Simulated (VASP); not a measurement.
## Fe: single point with PBEsol+U

The system is Fe.

```xyz
2
Lattice="2.4342 0.0000 0.0000 -1.2171 2.1080 0.0000 0.0000 0.0000 3.8419" Properties=species:S:1:pos:R:3 pbc="T T T"
Fe    1.2171    0.7027    2.8815
Fe    0.0000    1.4054    0.9605
```

```json
{"Program": "VASP 6.6.1", "Task": "single point", "Functional": "PBEsol", "Potentials or basis": "VASP PAW PBE potentials, release 64 (Fe)", "Cutoff": "520 eV", "k mesh": "10 × 10 × 5", "Occupations": "fermi-dirac, width 0.05 eV", "Spin": "no spin polarisation", "Hubbard terms": "Fe d U = 4.0 eV"}
```

The pressure is -13.3 GPa. The band gap on the k mesh is zero (band 8 reaches 7.67 eV, above the bottom of band 9 at 5.62 eV).

Stress tensor (GPa, compression positive):
```
-11.89   0.00   0.00
  0.00 -11.89   0.00
  0.00   0.00 -16.03
```

Levels at points of the mesh, in eV from the Fermi level:
| k point | band 4 | band 5 | band 6 | band 7 | band 8 | band 9 | band 10 | band 11 | band 12 | band 13 |
| --- | --- | --- | --- | --- | --- | --- | --- | --- | --- | --- |
| (0.00, 0.00, 0.00) | -1.79 | -1.57 | -1.29 | -1.29 | -1.00 | -1.00 | 0.66 | 0.66 | 0.94 | 9.30 |
| (0.50, 0.00, 0.00) | -2.18 | -1.91 | -1.64 | -1.07 | 0.83 | 1.05 | 1.07 | 2.94 | 5.22 | 11.78 |

Eigenvalues of the final occupation matrices:
```
    site  spin  trace               eigenvalues
site 1 d     1   3.25  0.63 0.65 0.65 0.66 0.66
site 1 d     2   3.25  0.63 0.65 0.65 0.66 0.66
site 2 d     1   3.25  0.63 0.65 0.65 0.66 0.66
site 2 d     2   3.25  0.63 0.65 0.65 0.66 0.66
```

It took 11 s on 1 thread of Intel Xeon 6975P-C, on a shared host, peak memory 0.13 GiB.

Caveat: the PAW data sets were made with another functional, which shifts forces and pressure a little; the run has no spin polarisation; U without spin polarisation on a metal has little footing; the U is typed as a test and isn't derived for this compound. Spin polarisation is off, so any magnetic state and its effect on volume and gap are missing.
